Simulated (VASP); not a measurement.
Write the native input for VASP 6.6.1 that does the following.

- Task: single point
- Functional: PBE
- Potentials or basis: VASP PAW PBE potentials, release 64 (W_sv, C)
- Cutoff: 520 eV
- k mesh: 6 × 6 × 6
- Occupations: gaussian, width 0.1 eV
- Spin: no spin polarisation
- Dipole correction: no
- Further INCAR settings: ALGO = Normal; EDIFF = 1e-07; NBANDS = 31

The structure of W3C lies in POSCAR:

```
W3C
1.0
    3.7731492751      0.0000000000      0.0000000000
    0.0000000000      3.7731492751      0.0000000000
    0.0000000000      0.0000000000      3.7343665668
W C
3 1
Direct
    0.0000000000      0.5000000000      0.5000000000
    0.5000000000      0.0000000000      0.5000000000
    0.5000000000      0.5000000000      0.0000000000
    0.0000000000      0.0000000000      0.0000000000
```

These files were run (other wordings do the same):

INCAR

```
  PREC = Accurate
  ENCUT = 520
  EDIFF = 1E-7
  ISMEAR = 0
  SIGMA = 0.1
  LREAL = F
  LASPH = T
  NELM = 100
  ALGO = Normal
  ISIF = 2
  LWAVE = F
  LCHARG = F
  GGA = PE
  NBANDS = 31
```

KPOINTS

```
Automatic mesh
0
Gamma
  6 6 6
```

Potentials or basis: VASP PAW PBE potentials, release 64 (W_sv, C).

Run with:

```console
$ cat potpaw_PBE.64/W_sv/POTCAR potpaw_PBE.64/C/POTCAR > POTCAR
$ mpirun -np 1 vasp_std > vasp.out
```

Results of the run:

```
Pressure               : 15.6 GPa
Band gap on the k mesh : zero (bands 23 and 24 overlap by 1.29 eV)
```

Caveat: the cell stands under pressure; spin-orbit coupling is left out, which moves the levels of the heavy elements.

It took 23 s on 1 thread of Intel(R) Xeon(R) 6975P-C (Granite Rapids), with other jobs on the host, peak memory 0.19 GiB.
